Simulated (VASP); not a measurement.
**Y: single point with PBEsol**

Y:

```
Y
1.0
     0.00000    2.36075    2.54712
     2.36075    0.00000    2.54712
     2.36075    2.36075    0.00000
Y
1
Direct
  0.00000 0.00000 0.00000
```

This cell differs from its parent crystal: strain -0.050 along x and y, +0.025 along z.

| Property | Result |
| --- | --- |
| Program | VASP 6.6.1 |
| Task | single point |
| Functional | PBEsol |
| Potentials or basis | VASP PAW PBE potentials, release 64 (Y_sv) |
| Cutoff | 520 eV |
| k mesh | 16 × 16 × 16 |
| Occupations | gaussian, width 0.15 eV |
| Spin | no spin polarisation |

```
Pressure               : 3.7 GPa
Band gap on the k mesh : zero (an odd number of electrons rules out a gap without spin polarisation)
```

Stress tensor (GPa, compression positive):
```
4.64 0.00 0.00
0.00 4.64 0.00
0.00 0.00 1.93
```

Levels at points of the mesh, in eV from the Fermi level:
```tsv
k point	band 4	band 5	band 6	band 7	band 8	band 9
(0.00, 0.00, 0.00)	-21.86	-4.95	1.47	2.20	2.20	3.68
(0.50, 0.00, 0.00)	-21.93	-2.16	1.11	1.33	2.13	5.83
(0.50, 0.50, 0.00)	-22.10	-2.12	-1.02	2.12	6.14	6.52
(0.50, 0.00, 0.50)	-22.14	-2.07	-1.18	3.12	5.91	6.10
```

Wall time 3.4 min on 1 thread of Intel Xeon 8259CL (shared host), peak memory 0.28 GiB.

Caveat: the cell differs from its parent crystal (strain -0.050 along x and y, +0.025 along z); the cell stands under pressure; the PAW data sets were made with another functional, which shifts forces and pressure a little.
